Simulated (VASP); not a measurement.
# Ti (P6/mmm) in VASP: a series of runs

Runs on Ti. Level: PBE. Tasks: single point.

Program: VASP 6.6.1. These are calculated values, not measurements. Logs are shortened: lines on timing, memory, paths and dates and some standing lists are left out, and cuts for length are marked.

## 1. The cell of the first run

The structure is hexagonal, space group P6/mmm (No. 191). Conventional cell: a = 4.442 Å, b = 4.442 Å, c = 2.747 Å, α = 90.00°, β = 90.00°, γ = 120.00°. Ti (site symmetry 6/mmm) has 14 Ti at 2.75 to 2.91 Å within 3.6 Å. Within 3.4 Å of Ti (site symmetry -6m2) lie 11 Ti at 2.56 to 2.91 Å.

This isn't the form of Ti at room conditions, which is hcp.

## 2. Single point, PBE (equal strain along all axes, cell held: -3.0 %)

The input, INCAR:

```
SYSTEM = Ti
PREC = Accurate
ENCUT = 550
EDIFF = 1E-6
ISMEAR = 0
SIGMA = 0.1
LREAL = .FALSE.
LASPH = .TRUE.
NELM = 300
ALGO = All
ISIF = 2
LWAVE = .FALSE.
LCHARG = .FALSE.
GGA = PE
NBANDS = 25
GGA_COMPAT = .FALSE.
ISEARCH = 1
KPAR = 4
```

The input, KPOINTS:

```
regular mesh
0
G
  12 12 14
  0 0 0
```

The input, POSCAR:

```
Ti
1.0
    4.4421502127      0.0000000000      0.0000000000
   -2.2210751064      3.8470149316      0.0000000000
    0.0000000000      0.0000000000      2.7472074668
Ti
3
Direct
    0.0000000000      0.0000000000      0.0000000000
    0.3333333333      0.6666666667      0.5000000000
    0.6666666667      0.3333333333      0.5000000000
```

Potentials or basis: VASP PAW PBE potentials, release 64 (Ti_sv).

Run with:

```bash
$ cat potpaw_PBE.64/Ti_sv/POTCAR > POTCAR
$ mpirun -np 4 vasp_std > vasp.out
```

OUTCAR:

```text
SYSTEM = Ti
   PREC = Accurate
   ENCUT = 550
   EDIFF = 1E-6
   ISMEAR = 0
   LREAL = .FALSE.
   LASPH = .TRUE.
   NELM = 300
   ISIF = 2
   GGA = PE

 ion  position               nearest neighbor table
   1  0.000  0.000  0.000-   2 2.91   3 2.91   2 2.91   3 2.91   3 2.91   3 2.91   2 2.91   2 2.91
                             3 2.91   3 2.91   2 2.91   2 2.91
   2  0.333  0.667  0.500-   3 2.56   3 2.56   3 2.56   1 2.91   1 2.91   1 2.91   1 2.91   1 2.91
                             1 2.91
   3  0.667  0.333  0.500-   2 2.56   2 2.56   2 2.56   1 2.91   1 2.91   1 2.91   1 2.91   1 2.91
                             1 2.91

  LATTYP: Found a hexagonal cell.
 ALAT       =     4.4421502127
 C/A-ratio  =     0.6184409206

  Lattice vectors:

 A1 = (   4.4421502127,   0.0000000000,   0.0000000000)
 A2 = (  -2.2210751064,   3.8470149316,   0.0000000000)
 A3 = (   0.0000000000,   0.0000000000,   2.7472074668)

Analysis of symmetry for initial positions (statically):
=====================================================================
 Subroutine PRICEL returns:
 Original cell was already a primitive cell.

 Routine SETGRP: Setting up the symmetry group for a
 hexagonal supercell.

 Subroutine GETGRP returns: Found 24 space group operations
 (whereof 24 operations were pure point group operations)
 out of a pool of 24 trial point group operations.

The static configuration has the point symmetry D_6h.

Analysis of symmetry for dynamics (positions and initial velocities):
=====================================================================
 Subroutine PRICEL returns:
 Original cell was already a primitive cell.

 Routine SETGRP: Setting up the symmetry group for a
 hexagonal supercell.

 Subroutine GETGRP returns: Found 24 space group operations
 (whereof 24 operations were pure point group operations)
 out of a pool of 24 trial point group operations.

The dynamic configuration has the point symmetry D_6h.

 Subroutine INISYM returns: Found 24 space group operations
 (whereof 24 operations are pure point group operations),
 and found     1 'primitive' translations

----------------------------------------------------------------------------------------

                                     Primitive cell

  volume of cell :      46.9471

  direct lattice vectors                    reciprocal lattice vectors
     4.442150213  0.000000000  0.000000000     0.225116205  0.129970902  0.000000000
    -2.221075106  3.847014932  0.000000000     0.000000000  0.259941804  0.000000000
     0.000000000  0.000000000  2.747207467     0.000000000  0.000000000  0.364006000

  length of vectors
     4.442150213  4.442150213  2.747207467     0.259941804  0.259941804  0.364006000

  position of ions in fractional coordinates (direct lattice)
     0.000000000  0.000000000  0.000000000
     0.333333333  0.666666667  0.500000000
     0.666666667  0.333333333  0.500000000

  ion indices of the primitive-cell ions
   primitive index   ion index
                 1           1
                 2           2
                 3           3

----------------------------------------------------------------------------------------

 KPOINTS: regular mesh

Automatic generation of k-mesh.
 Grid dimensions read from file:
 generate k-points for:   12   12   14

 Generating k-lattice:

  Cartesian coordinates                     Fractional coordinates (reciprocal lattice)
     0.018759684  0.010830908  0.000000000     0.083333333  0.000000000  0.000000000
     0.000000000  0.021661817  0.000000000     0.000000000  0.083333333  0.000000000
     0.000000000  0.000000000  0.026000429     0.000000000  0.000000000  0.071428571

  Length of vectors
     0.021661817  0.021661817  0.026000429

  Shift w.r.t. Gamma in fractional coordinates (k-lattice)
     0.000000000  0.000000000  0.000000000

 Subroutine IBZKPT returns following result:
 ===========================================

 Found    152 irreducible k-points:

 Following reciprocal coordinates:
            Coordinates               Weight
  0.000000  0.000000  0.000000      1.000000
  0.083333 -0.000000  0.000000      6.000000
  0.166667  0.000000  0.000000      6.000000
  0.250000  0.000000  0.000000      6.000000
  0.333333 -0.000000  0.000000      6.000000
  0.416667 -0.000000  0.000000      6.000000
[... 16 lines left out ...]
  0.250000  0.000000  0.071429     12.000000
  0.333333 -0.000000  0.071429     12.000000
 [... further k-points ...]
   k-points           NKPTS =    152   k-points in BZ     NKDIM =    152   number of bands    NBANDS=     25
   number of dos      NEDOS =    301   number of ions     NIONS =      3
   total plane-waves  NPLWV =  31104
   dimension x,y,z NGX =    36 NGY =   36 NGZ =   24
   dimension x,y,z NGXF=    72 NGYF=   72 NGZF=   48
   ions per type =               3
   NGX,Y,Z   is equivalent  to a cutoff of  13.47, 13.47, 14.52 a.u.
   NGXF,Y,Z  is equivalent  to a cutoff of  26.95, 26.95, 29.05 a.u.
[... 64 lines left out ...]
 Fermi energy:         9.3679245344

 k-point     1 :       0.0000    0.0000    0.0000
  band No.  band energies     occupation
      1     -47.3561      2.00000
      2     -47.0971      2.00000
      3     -46.8839      2.00000
      4     -23.7011      2.00000
      5     -23.7011      2.00000
      6     -23.6537      2.00000
[... 17 lines left out ...]
     24      11.4082      0.00000
     25      11.4501      0.00000

 k-point     2 :       0.0833   -0.0000    0.0000
  band No.  band energies     occupation
      1     -47.3540      2.00000
      2     -47.0957      2.00000
      3     -46.8877      2.00000
      4     -23.7563      2.00000
      5     -23.7477      2.00000
      6     -23.5972      2.00000
[... 17 lines left out ...]
     24      11.1654      0.00000
     25      11.6845      0.00000

 k-point     3 :       0.1667    0.0000    0.0000
  band No.  band energies     occupation
      1     -47.3482      2.00000
      2     -47.0909      2.00000
      3     -46.8987      2.00000
      4     -23.8238      2.00000
      5     -23.7837      2.00000
      6     -23.5261      2.00000
[... 17 lines left out ...]
     24      11.0334      0.00000
     25      11.9770      0.00000

 k-point     4 :       0.2500    0.0000    0.0000
  band No.  band energies     occupation
      1     -47.3405      2.00000
      2     -47.0824      2.00000
      3     -46.9157      2.00000
      4     -23.8820      2.00000
      5     -23.7863      2.00000
      6     -23.4628      2.00000
[... 17 lines left out ...]
     24      11.3194      0.00000
     25      12.3060      0.00000

 k-point     5 :       0.3333   -0.0000    0.0000
  band No.  band energies     occupation
      1     -47.3330      2.00000
      2     -47.0700      2.00000
      3     -46.9363      2.00000
      4     -23.9265      2.00000
      5     -23.7549      2.00000
      6     -23.4128      2.00000
[... 17 lines left out ...]
     24      11.6732      0.00000
     25      12.4610      0.00000

 k-point     6 :       0.4167   -0.0000    0.0000
  band No.  band energies     occupation
      1     -47.3277      2.00000
      2     -47.0564      2.00000
      3     -46.9557      2.00000
      4     -23.9544      2.00000
      5     -23.6989      2.00000
      6     -23.4534      2.00000
[... 17 lines left out ...]
     24      11.9012      0.00000
     25      12.2130      0.00000
[... 393 lines left out ...]
 k-point    21 :       0.0833   -0.0000    0.0714
  band No.  band energies     occupation
      1     -47.3489      2.00000
      2     -47.0930      2.00000
      3     -46.8840      2.00000
      4     -23.7489      2.00000
      5     -23.7406      2.00000
      6     -23.5937      2.00000
[... 17 lines left out ...]
     24      11.1733      0.00000
     25      11.7622      0.00000

 k-point    22 :       0.1667    0.0000    0.0714
  band No.  band energies     occupation
      1     -47.3434      2.00000
      2     -47.0881      2.00000
      3     -46.8950      2.00000
      4     -23.8152      2.00000
      5     -23.7764      2.00000
      6     -23.5244      2.00000
[... 17 lines left out ...]
     24      11.0774      0.00000
     25      12.0616      0.00000

 k-point    23 :       0.2500    0.0000    0.0714
  band No.  band energies     occupation
      1     -47.3360      2.00000
      2     -47.0792      2.00000
      3     -46.9120      2.00000
      4     -23.8725      2.00000
      5     -23.7798      2.00000
      6     -23.4629      2.00000
[... 17 lines left out ...]
     24      11.3005      0.00000
     25      12.4518      0.00000

 k-point    24 :       0.3333   -0.0000    0.0714
  band No.  band energies     occupation
      1     -47.3288      2.00000
      2     -47.0665      2.00000
      3     -46.9326      2.00000
      4     -23.9163      2.00000
      5     -23.7500      2.00000
      6     -23.4166      2.00000
[... 17 lines left out ...]
     24      11.6497      0.00000
     25      12.3009      0.00000

 [... further k-points ...]

------------------------ aborting loop because EDIFF is reached ----------------------------------------

  FORCE on cell =-STRESS in cart. coord.  units (eV):
  Direction    XX          YY          ZZ          XY          YZ          ZX
  --------------------------------------------------------------------------------------
  -------------------------------------------------------------------------------------
  Total        3.3475857      3.3475857      3.5731071     -0.0000000      0.0000000     -0.0000000
  in kB      114.2440817    114.2440817    121.9405203     -0.0000000      0.0000000     -0.0000000
  external PRESSURE =     116.8095612 kB  Pullay stress =       0.0000000 kB

 VOLUME and BASIS-vectors are now :
 -----------------------------------------------------------------------------
  energy-cutoff  :      550.00
  volume of cell :       46.95
      direct lattice vectors                 reciprocal lattice vectors
     4.442150213  0.000000000  0.000000000     0.225116205  0.129970902  0.000000000
    -2.221075106  3.847014932  0.000000000     0.000000000  0.259941804  0.000000000
     0.000000000  0.000000000  2.747207467     0.000000000  0.000000000  0.364006000

 POSITION                                       TOTAL-FORCE (eV/Angst)
 -----------------------------------------------------------------------------------
      0.00000      0.00000      0.00000        -0.000000      0.000000     -0.000000
     -0.00000      2.56468      1.37360         0.000000     -0.000000      0.000000
      2.22108      1.28234      1.37360        -0.000000      0.000000     -0.000000
 -----------------------------------------------------------------------------------
    total drift:                                0.000000      0.000000     -0.000000

  FREE ENERGIE OF THE ION-ELECTRON SYSTEM (eV)
  ---------------------------------------------------
  free  energy   TOTEN  =       -23.3778090174 eV

  energy  without entropy=      -23.3641375997  energy(sigma->0) =      -23.37097331
```

It took 1.8 min on 4 MPI ranks of Intel Xeon Platinum 8259CL at 2.50GHz (Skylake/Cascade Lake), shared host; peak memory 0.43 GiB.

What came out:

```yaml
Free_energy: -23.3778 eV
Pressure: 11.7 GPa
Band_gap_on_the_k_mesh: zero (bands 18 and 19 overlap by 0.36 eV)
```

Stress tensor (GPa, compression positive):
```
11.42  0.00  0.00
 0.00 11.42  0.00
 0.00  0.00 12.19
```

Caveat: the cell differs from its parent crystal (equal strain along all axes, cell held: -3.0 %); the cell stands under pressure.

## 3. Single point, PBE (biaxial strain in the a-b plane: +2.0 %, then relaxed in part)

The input, INCAR:

```
PREC = Accurate
ENCUT = 550
EDIFF = 1E-6
ISMEAR = 0
SIGMA = 0.1
LREAL = F
LASPH = T
NELM = 300
ALGO = All
ISIF = 2
LWAVE = F
LCHARG = T
GGA = PE
LVHAR = T
NBANDS = 25
GGA_COMPAT = F
ISEARCH = 1
KPAR = 4
```

The input, KPOINTS:

```
Automatic mesh
0
Gamma
  12 12 18
```

The input, POSCAR:

```
Ti
1.0
    4.6711270281      0.0000000000      0.0000000000
   -2.3355635141      4.0453146706      0.0000000000
    0.0000000000      0.0000000000      2.8097116989
Ti
3
Direct
    0.0000000000      0.0000000000      0.0000000000
    0.3333333333      0.6666666667      0.5000000000
    0.6666666667      0.3333333333      0.5000000000
```

Potentials or basis: VASP PAW PBE potentials, release 64 (Ti_sv).

Run with:

```bash
$ cat potpaw_PBE.64/Ti_sv/POTCAR > POTCAR
$ mpirun -np 4 vasp_std > vasp.out
```

Wall time 5.9 min (4 MPI ranks of AMD EPYC 7R43 (Zen 3), shared host); peak memory 0.51 GiB.

It converged, with:

* Free energy: -23.4958 eV
* Pressure: -3.4 GPa
* Band gap on the k mesh: zero (bands 18 and 19 overlap by 0.27 eV)

Stress tensor (GPa, compression positive):
```
-5.02  0.00  0.00
 0.00 -5.02  0.00
 0.00  0.00 -0.19
```

Levels at points of the mesh, in eV from the Fermi level:
```csv
k point,band 15,band 16,band 17,band 18,band 19,band 20,band 21,band 22
"(0.00, 0.00, 0.00)",-0.71,-0.71,-0.62,-0.62,-0.15,0.54,1.25,1.25
"(0.50, 0.00, 0.00)",-2.51,-0.40,-0.36,-0.34,0.04,0.41,0.91,1.25
"(0.00, 0.00, 0.50)",-1.94,-1.56,-1.50,-1.50,0.96,0.96,1.26,1.26
"(0.50, 0.00, 0.50)",-1.60,-1.07,-0.62,-0.46,0.37,0.86,0.94,1.05
```

Caveat: the cell differs from its parent crystal (biaxial strain in the a-b plane: +2.0 %, then relaxed in part); the cell stands under tension.

## 4. Single point, PBE (equal strain along all axes, cell held: +3.0 %)

The input, INCAR:

```
SYSTEM = Ti
PREC = Accurate ; ENCUT = 550
EDIFF = 1E-6 ; ISMEAR = 0
SIGMA = 0.1 ; LREAL = .False.
LASPH = .True. ; NELM = 300
ALGO = All ; ISIF = 2
LWAVE = .False. ; LCHARG = .True.
GGA = PE ; LVHAR = .True.
NBANDS = 25 ; GGA_COMPAT = .False.
ISEARCH = 1 ; KPAR = 4
```

The input, KPOINTS:

```
Automatic mesh
0
Gamma
  12 12 14
  0 0 0
```

The input, POSCAR:

```
Ti
1.0
    4.7169223908      0.0000000000      0.0000000000
   -2.3584611954      4.0849746181      0.0000000000
    0.0000000000      0.0000000000      2.9171378256
Ti
3
Direct
    0.0000000000      0.0000000000      0.0000000000
    0.3333333333      0.6666666667      0.5000000000
    0.6666666667      0.3333333333      0.5000000000
```

Run with:

```bash
$ cat potpaw_PBE.64/Ti_sv/POTCAR > POTCAR
$ mpirun -np 4 vasp_std > vasp.out
```

It took 5.3 min on 4 MPI ranks of AMD EPYC 7R43 (Zen 3), shared host; peak memory 0.46 GiB.

Results (log left out):

```yaml
Free_energy: -23.3899 eV
Pressure: -8.6 GPa
Band_gap_on_the_k_mesh: zero (bands 18 and 19 overlap by 0.22 eV)
```

Stress tensor (GPa, compression positive):
```
-8.42  0.00  0.00
 0.00 -8.42  0.00
 0.00  0.00 -8.90
```

Levels at points of the mesh, in eV from the Fermi level:
| k point | band 15 | band 16 | band 17 | band 18 | band 19 | band 20 | band 21 | band 22 |
| --- | --- | --- | --- | --- | --- | --- | --- | --- |
| (0.00, 0.00, 0.00) | -0.68 | -0.68 | -0.58 | -0.58 | -0.04 | 0.63 | 1.18 | 1.18 |
| (0.50, 0.00, 0.00) | -2.39 | -0.32 | -0.31 | -0.29 | 0.09 | 0.49 | 0.87 | 0.97 |
| (0.00, 0.00, 0.50) | -1.79 | -1.73 | -1.41 | -1.41 | 0.99 | 0.99 | 1.11 | 1.11 |
| (0.50, 0.00, 0.50) | -1.46 | -0.99 | -0.65 | -0.56 | 0.37 | 0.70 | 0.74 | 0.92 |

Caveat: the cell differs from its parent crystal (equal strain along all axes, cell held: +3.0 %); the cell stands under tension.

## 5. Single point, PBE (strained)

The input, INCAR:

```
SYSTEM = Ti
PREC = Accurate
ENCUT = 550
EDIFF = 1E-6
ISMEAR = 0
SIGMA = 0.1
LREAL = .FALSE.
LASPH = .TRUE.
NELM = 300
ALGO = All
ISIF = 2
LWAVE = .FALSE.
LCHARG = .FALSE.
GGA = PE
NBANDS = 25
GGA_COMPAT = .FALSE.
ISEARCH = 1
KPAR = 4
```

The input, KPOINTS:

```
regular mesh
0
G
  12 12 14
  0 0 0
```

The input, POSCAR:

```
Ti
1.0
    4.4872174023      0.0000000000      0.0000000000
   -2.2436087012      3.8860442627      0.0000000000
    0.0000000000      0.0000000000      2.6918563550
Ti
3
Direct
    0.0000000000      0.0000000000      0.0000000000
    0.3333333333      0.6666666667      0.5000000000
    0.6666666667      0.3333333333      0.5000000000
```

Run with:

```bash
$ cat potpaw_PBE.64/Ti_sv/POTCAR > POTCAR
$ mpirun -np 4 vasp_std > vasp.out
```

It took 91 s on 4 MPI ranks of Intel Xeon Platinum 8259CL at 2.50GHz (Skylake/Cascade Lake), shared host; peak memory 0.43 GiB.

The run converged. Its results:

| Quantity | Value |
| --- | --- |
| Free energy | -23.3525 eV |
| Pressure | 11.9 GPa |
| Band gap on the k mesh | zero (bands 18 and 19 overlap by 0.29 eV) |

Stress tensor (GPa, compression positive):
```
 9.41  0.00  0.00
 0.00  9.41  0.00
 0.00  0.00 17.00
```

Levels at points of the mesh, in eV from the Fermi level:
```csv
k point,band 16,band 17,band 18,band 19,band 20,band 21
"(0.00, 0.00, 0.00)",-0.73,-0.65,-0.65,-0.14,0.58,1.40
"(0.50, 0.00, 0.00)",-0.53,-0.46,-0.45,-0.01,0.45,1.30
"(0.00, 0.00, 0.50)",-1.79,-1.79,-1.48,1.04,1.04,1.48
"(0.50, 0.00, 0.50)",-1.31,-0.64,-0.51,0.35,0.98,1.25
```

Caveat: the cell differs from its parent crystal (strained); the stress differs along the axes, from 9 to 17 GPa.

## 6. Single point, PBE (biaxial strain in the a-b plane: +3.0 %)

The input, INCAR:

```
PREC = Accurate
ENCUT = 550
EDIFF = 1E-6
ISMEAR = 0
SIGMA = 0.1
LREAL = False
LASPH = True
NELM = 300
ALGO = All
ISIF = 2
LWAVE = False
LCHARG = False
GGA = PE
NBANDS = 25
GGA_COMPAT = False
ISEARCH = 1
KPAR = 4
```

The input, KPOINTS:

```
regular mesh
0
Gamma
  12 12 18
```

The input, POSCAR:

```
Ti
1.0
    4.7169223911      0.0000000000      0.0000000000
   -2.3584611956      4.0849746184      0.0000000000
    0.0000000000      0.0000000000      2.7811935385
Ti
3
Direct
    0.0000000000      0.0000000000      0.0000000000
    0.3333333333      0.6666666667      0.5000000000
    0.6666666667      0.3333333333      0.5000000000
```

Potentials or basis: VASP PAW PBE potentials, release 64 (Ti_sv).

Run with:

```bash
$ cat potpaw_PBE.64/Ti_sv/POTCAR > POTCAR
$ mpirun -np 4 vasp_std > vasp.out
```

It took 61 s on 4 MPI ranks of Intel Xeon 6975P-C (Granite Rapids), shared host; peak memory 0.55 GiB.

The run converged. Its results:

- Free energy: -23.4548 eV
- Pressure: -4.2 GPa
- Band gap on the k mesh: zero (bands 18 and 19 overlap by 0.30 eV)

Stress tensor (GPa, compression positive):
```
-7.00  0.00  0.00
 0.00 -7.00  0.00
 0.00  0.00  1.42
```

Levels at points of the mesh, in eV from the Fermi level:
| k point | band 15 | band 16 | band 17 | band 18 | band 19 | band 20 | band 21 | band 22 |
| --- | --- | --- | --- | --- | --- | --- | --- | --- |
| (0.00, 0.00, 0.00) | -0.70 | -0.70 | -0.61 | -0.61 | -0.23 | 0.45 | 1.25 | 1.25 |
| (0.50, 0.00, 0.00) | -2.47 | -0.42 | -0.37 | -0.31 | 0.04 | 0.34 | 0.83 | 1.42 |
| (0.00, 0.00, 0.50) | -1.88 | -1.45 | -1.45 | -1.43 | 0.92 | 0.92 | 1.31 | 1.31 |
| (0.50, 0.00, 0.50) | -1.58 | -1.03 | -0.57 | -0.33 | 0.39 | 0.92 | 1.01 | 1.09 |

Caveat: the cell differs from its parent crystal (biaxial strain in the a-b plane: +3.0 %); the stress differs along the axes, from -7 to 1 GPa.

## 7. Overview

| cell | k mesh | gap on the mesh (eV) | pressure (GPa) |
| --- | --- | --- | --- |
| a = 4.442, b = 4.442, c = 2.747 Å, angles 90.0, 90.0, 120.0°, 3 atoms | 12 × 12 × 14 | none | 11.7 |
| a = 4.671, b = 4.671, c = 2.810 Å, angles 90.0, 90.0, 120.0°, 3 atoms | 12 × 12 × 18 | none | -3.4 |
| a = 4.717, b = 4.717, c = 2.917 Å, angles 90.0, 90.0, 120.0°, 3 atoms | 12 × 12 × 14 | none | -8.6 |
| a = 4.487, b = 4.487, c = 2.692 Å, angles 90.0, 90.0, 120.0°, 3 atoms | 12 × 12 × 14 | none | 11.9 |
| a = 4.717, b = 4.717, c = 2.781 Å, angles 90.0, 90.0, 120.0°, 3 atoms | 12 × 12 × 18 | none | -4.2 |

Alike in all rows: task single point; level PBE; potentials or basis VASP PAW PBE potentials, release 64 (Ti_sv); no spin polarisation; cutoff (eV) 550; smearing gaussian 0.1 eV.

Caveats: the cell stands under tension (at least some runs); the cell stands under pressure (at least some runs); the stress differs along the axes, from 9 to 17 GPa (at least some runs); the stress differs along the axes, from -7 to 1 GPa (at least some runs).

Total energies depend on the potentials used, so only differences within one code and one set of settings carry meaning.
